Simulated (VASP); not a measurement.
PtS2:

```
CELL_PARAMETERS angstrom
3.82700 0.00000 0.00000
-1.91350 3.31428 0.00000
0.00000 0.00000 6.17180
ATOMIC_POSITIONS crystal
Pt 0.00000 0.00000 0.00000
S 0.33333 0.66667 0.18895
S 0.66667 0.33333 0.81105
```

* Program: VASP 6.6.1
* Task: relaxation of the atoms
* Functional: PBE
* Potentials or basis: VASP PAW PBE potentials, release 64 (Pt, S)
* Cutoff: 520 eV
* k mesh: 9 × 9 × 4
* Occupations: gaussian, width 0.05 eV
* Spin: no spin polarisation

At the start: pressure -9.6 GPa; volume 26.09 Å³/atom.

Q: Where does the relaxation end?

A: Over 4 steps the energy falls by 17.7 meV/atom at a fixed cell; space group P-3m1 (No. 164, to 0.1 Å) before and after.

Step by step:
| step | energy change (eV) | largest force (eV/Å) | pressure (GPa) |
| --- | --- | --- | --- |
| 1 | 0.0000 | 0.6956 | -9.64 |
| 2 | -0.0365 | 0.3906 | -8.42 |
| 3 | -0.0530 | 0.0120 | -6.84 |
| 4 | -0.0530 | 0.0025 | -6.77 |

Final structure:
```
CELL_PARAMETERS angstrom
3.82700 0.00000 0.00000
-1.91350 3.31428 0.00000
0.00000 0.00000 6.17180
ATOMIC_POSITIONS crystal
Pt 0.00000 0.00000 0.00000
S 0.33333 0.66667 0.17671
S 0.66667 0.33333 0.82329
```

Caveat: this functional lacks dispersion, which binds layers or chains, so the pressure and a relaxed spacing across them are unreliable.

The PBE relaxation behind this (3 atoms in its input) took 84 s of wall time on one MPI rank of Intel Xeon 8481C. Command: `mpirun -np 1 vasp_std > vasp.out`. The host was shared with other jobs, which can slow a run.
